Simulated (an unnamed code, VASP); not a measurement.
Two plane-wave programs on Na

```xyz
3
Lattice="5.8156 0.0000 0.0000 -2.9078 5.0364 0.0000 0.0000 0.0000 3.4388" Properties=species:S:1:pos:R:3 pbc="T T T"
Na    2.9078    5.0364    0.0000
Na    0.0000    3.3576    1.7194
Na    2.9078    1.6788    1.7194
```

Alike in both runs: functional LDA; k mesh 6 × 6 × 9; occupations fermi-dirac, width 0.1 eV; no spin polarisation.

The unnamed code relaxed the structure, and its values are those at the end. VASP's run is a single point on that final structure, the one shown.

```csv
,VASP,unnamed code
version,VASP 6.6.1,unnamed code
potentials or method,"VASP PAW LDA potentials, release 64 (Na_pv), cutoff 520 eV","plane waves (420 eV) with PAW, scalar-relativistic"
valence electrons in the cell,21,27
```

```tsv
	VASP	unnamed code	unnamed code less VASP
pressure (GPa)	0.0	0.0	+0.02
```

LDA's correlation is that of Perdew and Zunger in VASP and of Perdew and Wang (1992) in the unnamed code. VASP's potentials hold 21 valence electrons a cell and the unnamed code's 27, so a difference there can come from the potentials and not from the codes.
